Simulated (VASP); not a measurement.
Al, 1 atom in the cell. Symmetry: Fm-3m, No. 225, cubic system. Conventional cell: a = 4.032 Å, b = 4.032 Å, c = 4.032 Å, α = 90.00°, β = 90.00°, γ = 90.00°. Within 3.8 Å of Al (site symmetry m-3m) lie 12 Al at 2.85 Å. 

```yaml
Program: VASP 6.6.1
Task: single point
Functional: r2SCAN
Potentials_or_basis: VASP PAW PBE potentials, release 64 (Al)
Cutoff: 550 eV
k_mesh: 18 × 18 × 18
Occupations: gaussian, width 0.1 eV
Spin: no spin polarisation
Dipole_correction: no
Further_INCAR_settings: ALGO = Normal; EDIFF = 1e-06; NBANDS = 8
```

Potentials or basis: VASP PAW PBE potentials, release 64 (Al).

Run with:

```bash
$ cat potpaw_PBE.64/Al/POTCAR > POTCAR
$ cp INCAR.step1 INCAR
$ mpirun -np 1 vasp_std > vasp.out
$ cp INCAR.step2 INCAR
$ mpirun -np 1 vasp_std > vasp.out
```

Hardware: 1 thread of Intel Xeon 8481C, with other jobs on the host.

Q: How long does it take, and how much memory?

A: Run time: 78 s on 1 thread of Intel Xeon 8481C (shared host), peak memory 0.15 GiB. Counts: k points 195.
